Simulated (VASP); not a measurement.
# PrYSe3: relaxation of cell and atoms with PBE

PrYSe3:

```
CELL_PARAMETERS angstrom
3.39718 -4.12169 0.00000
3.39718 4.12169 0.00000
0.00000 0.00000 5.65538
ATOMIC_POSITIONS crystal
Pr 0.50000 0.50000 0.00000
Y 0.00000 0.00000 0.50000
Se 0.17531 0.17531 0.00000
Se 0.82469 0.82469 0.00000
Se 0.50000 0.50000 0.50000
```

The cell was generated, and may not be a known phase.

* Program: VASP 6.6.1
* Task: relaxation of cell and atoms
* Functional: PBE
* Potentials or basis: VASP PAW PBE potentials, release 64 (Pr_3, Y_sv, Se), 4f in core
* Cutoff: 500 eV
* k mesh: 2 × 2 × 2
* Occupations: gaussian, width 0.15 eV
* Spin: no spin polarisation
* Dipole correction: no
* Further INCAR settings: ALGO = Normal; EDIFF = 1e-07; IBRION = 2; EDIFFG = -0.08; NSW = 36; ISIF = 3

```json
{
 "Relaxed volume": "29.73 Å³/atom",
 "Relaxed cell": "a = 5.519 Å, b = 5.519 Å, c = 5.564 Å, α = 90.00°, β = 90.00°, γ = 61.27°",
 "Space group after relaxing (to 0.1 Å)": "Cmmm (No. 65)",
 "Pressure after relaxing": "0.0 GPa",
 "Largest force after relaxing": "0.003 eV/Å",
 "Band gap on the k mesh": "zero (bands 20 and 21 overlap by 0.19 eV)"
}
```

Forces on the atoms (eV/Å):
```
Pr   0.000  0.000  0.000
Y    0.000  0.000  0.000
Se  -0.003  0.000  0.000
Se   0.003  0.000  0.000
Se   0.000  0.000  0.000
```

Stress tensor (GPa, compression positive):
```
 0.14  0.00  0.00
 0.00 -0.09  0.00
 0.00  0.00  0.05
```

Final structure:
```cif
data_structure
_symmetry_space_group_name_H-M 'P 1'
_symmetry_Int_Tables_number 1
_cell_length_a 5.5193
_cell_length_b 5.5193
_cell_length_c 5.5644
_cell_angle_alpha 90.000
_cell_angle_beta 90.000
_cell_angle_gamma 61.265
_cell_volume 148.63
loop_
_atom_site_label
_atom_site_type_symbol
_atom_site_fract_x
_atom_site_fract_y
_atom_site_fract_z
_atom_site_occupancy
Pr1 Pr 0.50000 0.50000 0.00000 1
Y1 Y 0.00000 0.00000 0.50000 1
Se1 Se 0.15353 0.15353 0.00000 1
Se2 Se 0.84647 0.84647 0.00000 1
Se3 Se 0.50000 0.50000 0.50000 1
```

Levels at points of the mesh, in eV from the Fermi level:
```tsv
k point	band 16	band 17	band 18	band 19	band 20	band 21	band 22	band 23	band 24
(0.00, 0.00, 0.00)	-2.19	-1.92	-1.37	-0.68	-0.27	0.52	0.75	1.38	1.77
(0.50, 0.00, 0.00)	-2.49	-2.48	-2.02	-0.67	-0.58	1.42	1.64	2.45	2.48
(0.50, 0.50, 0.00)	-2.32	-2.23	-1.52	-1.09	-0.43	-0.10	1.92	1.94	2.22
(0.00, 0.00, 0.50)	-3.09	-2.57	-1.33	-1.17	0.10	0.85	1.00	2.22	2.51
(0.50, 0.00, 0.50)	-3.06	-2.62	-1.88	-0.72	-0.68	1.54	2.20	2.40	2.64
(0.50, 0.50, 0.50)	-3.09	-3.07	-1.09	-0.93	-0.35	1.52	1.65	1.92	2.07
```

Run time: 11 min on 1 thread of AMD EPYC 7R13 Processor (Zen 3) (shared host), peak memory 0.25 GiB.

Caveat: the k points lie up to 0.65 Å⁻¹ apart in the final cell; spin-orbit coupling is left out, which moves the levels of the heavy elements; the 4f electrons are frozen in the core, so they carry no moment and show no levels; the run has no spin polarisation. With open d or f shells a metallic result of PBE can be an artefact of self-interaction; +U or a hybrid may open a gap.
